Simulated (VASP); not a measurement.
Fe: single point with PBEsol

Crystal: Fe.

```
CELL_PARAMETERS angstrom
0.00000 2.33700 2.33700
2.33700 0.00000 2.33700
2.33700 2.33700 0.00000
ATOMIC_POSITIONS crystal
Fe 0.87500 0.87500 0.87500
Fe 0.12500 0.12500 0.12500
```

This isn't the form of Fe at room conditions, which is bcc.

```json
{"Program": "VASP 6.6.1", "Task": "single point", "Functional": "PBEsol", "Potentials or basis": "VASP PAW PBE potentials, release 64 (Fe_sv)", "Cutoff": "690 eV", "k mesh": "15 × 15 × 15", "Occupations": "fermi-dirac, width 0.08 eV", "Spin": "collinear spin, ferromagnetic start", "Starting moments": "[2.5, 2.5] μB", "Dipole correction": "no", "Further INCAR settings": "ALGO = Normal; EDIFF = 1e-06; NBANDS = 27"}
```

The pressure is 16.2 GPa. The band gap on the k mesh is zero (filled and empty bands overlap), the net moment is 0.00 μB per cell and the valence electrons inside the program's atomic spheres are Fe 14.01.

Levels at points of the mesh, in eV from the Fermi level:
Spin up:
```tsv
k point	band 12	band 13	band 14	band 15	band 16	band 17	band 18	band 19	band 20	band 21
(0.00, 0.00, 0.00)	-2.81	-2.81	-2.81	-0.46	-0.46	-0.46	1.51	1.51	15.46	15.46
```
Spin down:
| k point | band 13 | band 14 | band 15 | band 16 | band 17 | band 18 | band 19 | band 20 |
| --- | --- | --- | --- | --- | --- | --- | --- | --- |
| (0.00, 0.00, 0.00) | -2.81 | -2.81 | -0.46 | -0.46 | -0.46 | 1.51 | 1.51 | 15.46 |

Run time: 3.4 min on 1 thread of Intel(R) Xeon(R) Platinum 8375C CPU @ 2.90GHz (Ice Lake), with other jobs on the host, peak memory 0.28 GiB.

Caveat: the cell stands under pressure; the moments typed at the start vanished in this run; the PAW data sets were made with another functional, which shifts forces and pressure a little.
